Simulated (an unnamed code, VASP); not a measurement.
**Two plane-wave programs on LaAgS2**

```
CELL_PARAMETERS angstrom
4.24649 0.00000 0.00000
0.00000 4.24649 0.00000
0.00000 0.00000 5.60490
ATOMIC_POSITIONS crystal
Ag 0.00000 0.00000 0.00000
S 0.00000 0.00000 0.50000
S 0.50000 0.50000 0.00000
La 0.50000 0.50000 0.50000
```

Change from the starting cell: biaxial_xy strain +2.8%.

Alike in both runs: task single point; functional HSE06; k mesh 4 × 4 × 4; occupations fermi-dirac, width 0.02 eV; no spin polarisation.

```csv
,VASP,unnamed code
version,VASP 6.6.1,unnamed code
potentials or method,"VASP PAW PBE potentials, release 64 (Ag, S, La)","plane waves, PAW"
plane-wave cutoff (eV),520,420
valence electrons in the cell,34,42
```

```csv
,VASP,unnamed code,unnamed code less VASP
pressure (GPa),-3.1,-2.9,+0.15
```

VASP's potentials hold 34 valence electrons a cell and the unnamed code's 42, so a difference there can come from the potentials and not from the codes. The unnamed code's warnings: stress exchange threshold loose, stress scf threshold loose.

Spin-orbit coupling is off throughout.
